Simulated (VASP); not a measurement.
# In2Sb3 (Pm-3m) in VASP: single point with PBE

Aim: the single point of In2Sb3 with PBE.

Program: VASP 6.6.1. These are calculated values, not measurements. Logs are shortened: lines on timing, memory, paths and dates and some standing lists are left out, and cuts for length are marked.

### Step 1. The cell of the first run

Symmetry: Pm-3m, No. 221, cubic system. The conventional cell has a = 5.679 Å, b = 5.679 Å, c = 5.679 Å, α = 90.00°, β = 90.00°, γ = 90.00°. Within 3.7 Å of In (site symmetry m-3m) lie 6 Sb at 2.84 Å. Within 5.3 Å of In (site symmetry m-3m) lie 12 Sb at 4.02 Å and 8 In at 4.92 Å. Sb (site symmetry 4/mmm) has 2 In at 2.84 Å within 3.7 Å. Sb (site symmetry 4/mmm) has 2 In at 2.84 Å within 3.7 Å.

### Step 2. Single point, PBE

The input, INCAR:

```
SYSTEM = In2Sb3
PREC     = Accurate       ! precision mode
ENCUT    = 500            ! plane-wave cutoff, eV
EDIFF    = 1E-6           ! SCF threshold, eV
ISMEAR   = 0              ! smearing method
SIGMA    = 0.2            ! smearing width, eV
LREAL    = .False.        ! projectors in reciprocal space
LASPH    = .True.         ! aspherical terms in the spheres
NELM     = 120            ! most SCF steps
ALGO     = Normal         ! electronic algorithm
ISIF     = 2              ! what is computed and relaxed
LWAVE    = .False.        ! write WAVECAR
LCHARG   = .False.        ! write CHGCAR
GGA      = PE             ! functional
NBANDS   = 52             ! bands
GGA_COMPAT= .False.
```

The input, KPOINTS:

```
regular mesh
0
Gamma
  4 4 2
  0 0 0
```

The input, POSCAR:

```
In2Sb3
1.0
    0.0000000000      5.6785256147      0.0000000000
    0.0000000000      0.0000000000      5.6785256147
   11.3570512294      0.0000000000      0.0000000000
In Sb
4 6
Direct
    0.0000000000      0.0000000000      0.0000000000
    0.0000000000      0.0000000000      0.5000000000
    0.5000000000      0.5000000000      0.2500000000
    0.5000000000      0.5000000000      0.7500000000
    0.0000000000      0.0000000000      0.2500000000
    0.0000000000      0.0000000000      0.7500000000
    0.5000000000      0.0000000000      0.5000000000
    0.5000000000      0.0000000000      0.0000000000
    0.0000000000      0.5000000000      0.5000000000
    0.0000000000      0.5000000000      1.0000000000
```

Potentials or basis: VASP PAW PBE potentials, release 64 (In_d, Sb).

The run is started by

```
$ cat potpaw_PBE.64/In_d/POTCAR potpaw_PBE.64/Sb/POTCAR > POTCAR
$ mpirun -np 1 vasp_std > vasp.out
```

OUTCAR:

```text
SYSTEM = In2Sb3
   PREC = Accurate
   ENCUT = 500
   EDIFF = 1E-6
   ISMEAR = 0
   LREAL = .False.
   LASPH = .True.
   NELM = 120
   ISIF = 2
   GGA = PE

 ion  position               nearest neighbor table
   1  0.000  0.000  0.000-   5 2.84   6 2.84   8 2.84  10 2.84  10 2.84   8 2.84
   2  0.000  0.000  0.500-   5 2.84   6 2.84   7 2.84   9 2.84   9 2.84   7 2.84
   3  0.500  0.500  0.250-
   4  0.500  0.500  0.750-
   5  0.000  0.000  0.250-   1 2.84   2 2.84
   6  0.000  0.000  0.750-   1 2.84   2 2.84
   7  0.500  0.000  0.500-   2 2.84   2 2.84
   8  0.500  0.000  0.000-   1 2.84   1 2.84
   9  0.000  0.500  0.500-   2 2.84   2 2.84
  10  0.000  0.500  0.000-   1 2.84   1 2.84

  LATTYP: Found a simple tetragonal cell.
 ALAT       =     5.6785256147
 C/A-ratio  =     2.0000000000

  Lattice vectors:

 A1 = (   0.0000000000,   5.6785256147,   0.0000000000)
 A2 = (   0.0000000000,   0.0000000000,   5.6785256147)
 A3 = (  11.3570512294,   0.0000000000,   0.0000000000)

Analysis of symmetry for initial positions (statically):
=====================================================================
 Subroutine PRICEL returns following result:

  LATTYP: Found a simple cubic cell.
 ALAT       =     5.6785256147

  Lattice vectors:

 A1 = (   0.0000000000,   5.6785256147,   0.0000000000)
 A2 = (   0.0000000000,   0.0000000000,   5.6785256147)
 A3 = (   5.6785256147,   0.0000000000,   0.0000000000)

   2 primitive cells build up your supercell.

 Routine SETGRP: Setting up the symmetry group for a
 simple tetragonal supercell.

 Subroutine GETGRP returns: Found 16 space group operations
 (whereof 16 operations were pure point group operations)
 out of a pool of 16 trial point group operations.

The static configuration has the point symmetry D_4h.

Analysis of symmetry for dynamics (positions and initial velocities):
=====================================================================
 Subroutine PRICEL returns following result:

  LATTYP: Found a simple cubic cell.
 ALAT       =     5.6785256147

  Lattice vectors:

 A1 = (   0.0000000000,   5.6785256147,   0.0000000000)
 A2 = (   0.0000000000,   0.0000000000,   5.6785256147)
 A3 = (   5.6785256147,   0.0000000000,   0.0000000000)

   2 primitive cells build up your supercell.

 Routine SETGRP: Setting up the symmetry group for a
 simple tetragonal supercell.

 Subroutine GETGRP returns: Found 16 space group operations
 (whereof 16 operations were pure point group operations)
 out of a pool of 16 trial point group operations.

The dynamic configuration has the point symmetry D_4h.

 Subroutine INISYM returns: Found 16 space group operations
 (whereof 16 operations are pure point group operations),
 and found     2 'primitive' translations

----------------------------------------------------------------------------------------

                                     Primitive cell

  volume of cell :     183.1078

  direct lattice vectors                    reciprocal lattice vectors
     0.000000000  5.678525615  0.000000000     0.000000000  0.176102050  0.000000000
     0.000000000  0.000000000  5.678525615     0.000000000  0.000000000  0.176102050
     5.678525615  0.000000000  0.000000000     0.176102050  0.000000000  0.000000000

  length of vectors
     5.678525615  5.678525615  5.678525615     0.176102050  0.176102050  0.176102050

  position of ions in fractional coordinates (direct lattice)
     0.000000000  0.000000000  0.000000000
     0.500000000  0.500000000  0.500000000
     0.000000000  0.000000000  0.500000000
     0.500000000  0.000000000  0.000000000
     0.000000000  0.500000000  0.000000000

  ion indices of the primitive-cell ions
   primitive index   ion index
                 1           1
                 2           3
                 3           5
                 4           8
                 5          10

----------------------------------------------------------------------------------------

 KPOINTS: regular mesh

Automatic generation of k-mesh.
 Grid dimensions read from file:
 generate k-points for:    4    4    2

 Generating k-lattice:

  Cartesian coordinates                     Fractional coordinates (reciprocal lattice)
     0.000000000  0.044025512  0.000000000     0.250000000  0.000000000  0.000000000
     0.000000000  0.000000000  0.044025512     0.000000000  0.250000000  0.000000000
     0.044025512  0.000000000  0.000000000     0.000000000  0.000000000  0.500000000

  Length of vectors
     0.044025512  0.044025512  0.044025512

  Shift w.r.t. Gamma in fractional coordinates (k-lattice)
     0.000000000  0.000000000  0.000000000

 Subroutine IBZKPT returns following result:
 ===========================================

 Found     12 irreducible k-points:

 Following reciprocal coordinates:
            Coordinates               Weight
  0.000000  0.000000  0.000000      1.000000
  0.250000  0.000000  0.000000      4.000000
  0.500000  0.000000  0.000000      2.000000
  0.250000  0.250000  0.000000      4.000000
  0.500000  0.250000  0.000000      4.000000
  0.500000  0.500000  0.000000      1.000000
  0.000000  0.000000  0.500000      1.000000
  0.250000  0.000000  0.500000      4.000000
  0.500000  0.000000  0.500000      2.000000
  0.250000  0.250000  0.500000      4.000000
  0.500000  0.250000  0.500000      4.000000
  0.500000  0.500000  0.500000      1.000000
   k-points           NKPTS =     12   k-points in BZ     NKDIM =     12   number of bands    NBANDS=     52
   number of dos      NEDOS =    301   number of ions     NIONS =     10
   total plane-waves  NPLWV = 148176
   dimension x,y,z NGX =    42 NGY =   42 NGZ =   84
   dimension x,y,z NGXF=    84 NGYF=   84 NGZF=  168
   ions per type =               4   6
   NGX,Y,Z   is equivalent  to a cutoff of  12.30, 12.30, 12.30 a.u.
   NGXF,Y,Z  is equivalent  to a cutoff of  24.59, 24.59, 24.59 a.u.
 SYSTEM =  In2Sb3
   PREC   = accura    normal or accurate (medium, high low for compatibility)
   ISTART =      0    job   : 0-new  1-cont  2-samecut
   ICHARG =      2    charge: 1-file 2-atom 10-const
   ISPIN  =      1    spin polarized calculation?
   LNONCOLLINEAR =      F non collinear calculations
   LSORBIT =      F    spin-orbit coupling
   LASPH  =      T    aspherical Exc in radial PAW
   ENCUT  =  500.0 eV  36.75 Ry    6.06 a.u.  10.35 10.35 20.71*2*pi/ulx,y,z
   NELM   =    120;   NELMIN=  2; NELMDL= -5     # of ELM steps
   EDIFF  = 0.1E-05   stopping-criterion for ELM
   LREAL  =      F    real-space projection
   EDIFFG = 0.1E-04   stopping-criterion for IOM
   NSW    =      0    number of steps for IOM
   IBRION =     -1    ionic relax: 0-MD 1-quasi-New 2-CG
   NFREE  =      0    steps in history (QN), initial steepest desc. (CG)
   ISIF   =      2    stress and relaxation
   ISYM   =      2    0-nonsym 1-usesym 2-fastsym
   POTIM  = 0.5000    time-step for ionic-motion
   TEBEG  =    0.0;   TEEND  =   0.0 temperature during run
   PSTRESS=    0.0 pullay stress
   NELECT =      82.0000    total number of electrons
   NUPDOWN=      -1.0000    fix difference up-down
   EMIN   =  10.00;   EMAX   =-10.00  energy-range for DOS
   EFERMI =   0.00;   METHOD = LEGACY
   ISMEAR =     0;   SIGMA  =   0.20  broadening in eV -4-tet -1-fermi 0-gaus
   EFERMI_NEDOS =   21; number of points for ismear=-14 and -15
   IALGO  =     38    algorithm
   IMIX   =      4    mixing-type and parameters
     AMIX     =   0.40;   BMIX     =  1.00
     AMIX_MAG =   1.60;   BMIX_MAG =  1.00
  volume/ion in A,a.u.               =      36.62       247.13
  Fermi-wavevector in a.u.,A,eV,Ry     =   0.994109  1.878593 13.445985  0.988252
  Thomas-Fermi vector in A             =   2.126037
   LORBIT       =      0    0 simple, 1 ext, 2 COOP (PROOUT), +10 PAW based schemes
   GGA     = PE    functional components
   LHFCALC =     F    Hartree Fock is set to
   AEXX    =    0.0000 exact exchange contribution
   IVDW    =     0    specifies the selected vdW correction
   LEPSILON=     F    determine dielectric tensor
   LRPA    =     F    only Hartree local field effects (RPA)
 non-spin polarized calculation
 Gauss-broadening in eV      SIGMA  =   0.20
  energy-cutoff  :      500.00
  volume of cell :      366.22
 maximum number of plane-waves:      9360
 NGX is ok and might be reduce to    42

 number of electron      81.9999956 magnetization

 Free energy of the ion-electron system (eV)
  ---------------------------------------------------
  ext. energy  EPLUGINS =         0.00000000
  ---------------------------------------------------
  free energy    TOTEN  =       -29.20418757 eV

  energy without entropy =      -29.02132488  energy(sigma->0) =      -29.11275623

 E-fermi :   4.3303     XC(G=0):  -8.6839

 val. band max:        4.2916164220   @ k =   0.2500   0.0000   0.0000
 cond. band min:       4.3323845707   @ k =   0.5000   0.2500   0.0000
 fundamental gap:      0.0407681487
 Fermi energy:         4.3302600580

 k-point     1 :       0.0000    0.0000    0.0000
  band No.  band energies     occupation
      1     -10.2444      2.00000
      2     -10.2444      2.00000
      3     -10.2439      2.00000
      4     -10.2225      2.00000
      5     -10.0497      2.00000
      6     -10.0497      2.00000
[... 44 lines left out ...]
     51       7.7138      0.00000
     52       8.4816      0.00000

 k-point     2 :       0.2500    0.0000    0.0000
  band No.  band energies     occupation
      1     -10.2442      2.00000
      2     -10.2374      2.00000
      3     -10.2335      2.00000
      4     -10.2176      2.00000
      5     -10.0522      2.00000
      6     -10.0499      2.00000
[... 44 lines left out ...]
     51       7.2313      0.00000
     52       7.9198      0.00000
[... 493 lines left out ...]
     51       7.9993      0.00000
     52       8.0569      0.00000

 k-point    12 :       0.5000    0.5000    0.5000
  band No.  band energies     occupation
      1     -10.2219      2.00000
      2     -10.2219      2.00000
      3     -10.2097      2.00000
      4     -10.2097      2.00000
      5     -10.0545      2.00000
      6     -10.0545      2.00000
[... 44 lines left out ...]
     51       7.5784      0.00000
     52       7.5784      0.00000

------------------------ aborting loop because EDIFF is reached ----------------------------------------

  FORCE on cell =-STRESS in cart. coord.  units (eV):
  Direction    XX          YY          ZZ          XY          YZ          ZX
  --------------------------------------------------------------------------------------
  -------------------------------------------------------------------------------------
  Total       -0.4667217     -0.4662113     -0.4662113      0.0000000      0.0000000      0.0000000
  in kB       -2.0418875     -2.0396547     -2.0396547      0.0000000      0.0000000      0.0000000
  external PRESSURE =      -2.0403990 kB  Pullay stress =       0.0000000 kB

 VOLUME and BASIS-vectors are now :
 -----------------------------------------------------------------------------
  energy-cutoff  :      500.00
  volume of cell :      366.22
      direct lattice vectors                 reciprocal lattice vectors
     0.000000000  5.678525615  0.000000000     0.000000000  0.176102050  0.000000000
     0.000000000  0.000000000  5.678525615     0.000000000  0.000000000  0.176102050
    11.357051229  0.000000000  0.000000000     0.088051025  0.000000000  0.000000000

 POSITION                                       TOTAL-FORCE (eV/Angst)
 -----------------------------------------------------------------------------------
      0.00000      0.00000      0.00000        -0.000000     -0.000000     -0.000000
      5.67853      0.00000      0.00000         0.000000     -0.000000     -0.000000
      2.83926      2.83926      2.83926        -0.000000     -0.000000      0.000000
      8.51779      2.83926      2.83926        -0.000000     -0.000000      0.000000
      2.83926      0.00000      0.00000        -0.000000      0.000000     -0.000000
      8.51779      0.00000      0.00000        -0.000000     -0.000000     -0.000000
      5.67853      2.83926      0.00000         0.000000      0.000000     -0.000000
      0.00000      2.83926      0.00000         0.000000      0.000000     -0.000000
      5.67853      0.00000      2.83926         0.000000     -0.000000     -0.000000
      0.00000      0.00000      2.83926         0.000000     -0.000000     -0.000000
 -----------------------------------------------------------------------------------
    total drift:                               -0.000000      0.000000      0.000000

  FREE ENERGIE OF THE ION-ELECTRON SYSTEM (eV)
  ---------------------------------------------------
  free  energy   TOTEN  =       -29.2041875732 eV

  energy  without entropy=      -29.0213248784  energy(sigma->0) =      -29.11275623
```

Run time: 3.4 min. Hardware: 1 thread of Intel Xeon 8481C, shared host; peak memory 0.48 GiB.

Results:

- Free energy: -29.2042 eV
- Pressure: -0.2 GPa
- Band gap on the k mesh: zero (bands 41 and 42 overlap by 1.37 eV)

Caveat: spin-orbit coupling is left out, which moves the levels of the heavy elements.

The gap in the log of VASP goes by the Fermi energy; the results here count the filled bands.